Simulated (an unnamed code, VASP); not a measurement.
**BaTiO3 in VASP and in the unnamed code**

```
Ba Ti O
1.0
     3.99980    0.00000    0.00000
     0.00000    3.99980    0.00000
     0.00000    0.00000    4.01800
Ba Ti O
1 1 3
Direct
  0.00000 0.00000 0.00000
  0.50000 0.50000 0.49000
  0.50000 0.50000 0.01900
  0.50000 0.00000 0.51700
  0.00000 0.50000 0.51700
```

Alike in both runs: task relaxation of cell and atoms; functional PBEsol; k mesh 8 × 8 × 8; no spin polarisation.

|  | VASP | unnamed code |
| --- | --- | --- |
| version | VASP 6.6.1 | unnamed code |
| potentials or method | VASP PAW PBE potentials, release 64 (Ba_sv, Ti_sv, O), cutoff 600 eV | plane waves, PAW |
| occupations | gaussian, width 0.01 eV | fixed |
| valence electrons in the cell | 40 | 40 |

The unnamed code gave:

* relaxed volume (Å³/atom): 12.65
* relaxed length of the cell vector where the two differ most in proportion (Å): 4.043

What did VASP give for the same quantities?

Relaxed volume (Å³/atom): 12.79; relaxed length of the cell vector where the two differ most in proportion (Å): 4.065.

VASP's potentials were made for PBE, not for PBEsol.

Neither program's run includes spin-orbit coupling.
